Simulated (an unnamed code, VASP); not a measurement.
## AlAs in VASP and in the unnamed code

The input INCAR:

```
ALGO = Normal
EDIFF = 1E-7
EDIFFG = -0.002
ENCUT = 450
GGA = PS
GGA_COMPAT = False
IBRION = 2
ISIF = 2
ISMEAR = 0
LASPH = True
LCHARG = False
LREAL = False
LWAVE = False
NELM = 120
NELMIN = 4
NSW = 60
PREC = Accurate
SIGMA = 0.02
```

The input KPOINTS:

```
k-points
0
Gamma
  8 8 8
```

File POSCAR:

```
AlAs
1.0
    0.0226975895      2.8315242887      2.8088266992
    2.8315242887      0.0226975895      2.8088266992
    2.8542218782      2.8542218782      0.0000000000
Al As
1 1
Direct
    0.0000000000      0.0000000000      0.0000000000
    0.2500000000      0.2500000000      0.2500000000
```

Input for the unnamed code:

```yaml
crystal:
  lattice:
    - [0.0226975895, 2.8315242887, 2.8088266992]
    - [2.8315242887, 0.0226975895, 2.8088266992]
    - [2.8542218782, 2.8542218782, 0.0]
  atoms:
    - { symbol: Al, position: [0.0, 0.0, 0.0] }
    - { symbol: As, position: [0.25, 0.25, 0.25] }
basis:
  ecutwfc: 420
kpoints:
  mp_grid: { grid: [8, 8, 8] }
hamiltonian:
  xc: pbesol
  pseudopotentials: { kind: paw, paw: { folder: soft_1 } }
scf:
  occupations: { method: gaussian, width: 0.02 }
output:
  forces: true
  stress: true
  eigenvalues: true
relax:
  adjacent_minimum: "off"
  f_tol: 0.002
  max_steps: 40
```

Change from the starting cell: strained cell.

Alike in both runs: task relaxation of the atoms; functional PBEsol; k mesh 8 × 8 × 8; occupations gaussian, width 0.02 eV; no spin polarisation.

|  | VASP | unnamed code |
| --- | --- | --- |
| version | VASP 6.6.1 | unnamed code |
| potentials or method | VASP PAW PBE potentials, release 64 (Al, As), cutoff 450 eV | scalar-relativistic, plane waves, PAW |
| valence electrons in the cell | 8 | 18 |

VASP gave:

| Quantity | Value |
| --- | --- |
| gap on the k mesh at the Fermi level, each at its own relaxed structure (eV) | 1.21 |

What did the unnamed code give for the same quantities?

gap on the k mesh at the Fermi level, each at its own relaxed structure (eV): 1.22.

VASP's potentials were made for PBE, not for PBEsol, and the unnamed code warns of the same on its side. VASP's potentials hold 8 valence electrons a cell and the unnamed code's 18, so a difference there can come from the potentials and not from the codes. The unnamed code's warnings: stress scf threshold loose.

Run times:

|  | VASP | unnamed code |
| --- | --- | --- |
| wall time | not given | 7.2 s |
| run on | 1 core | 4 threads |
| processor | Intel Xeon 8259CL | Intel Xeon Platinum 8259CL (Skylake/Cascade Lake) |
| launch command | `mpirun -np 1 vasp_std > vasp.out` | `dft run input.yaml --threads 4 --pin off --max-ram 10240MiB --backend cpu --events-out ev --progress --plain --runs-dir out` |

Each time is that of a single run on a host shared with other jobs, which can slow it. The unnamed code's time covers its whole relaxation, of 4 steps. The unnamed code was a development build. These times show the scale of the cost.
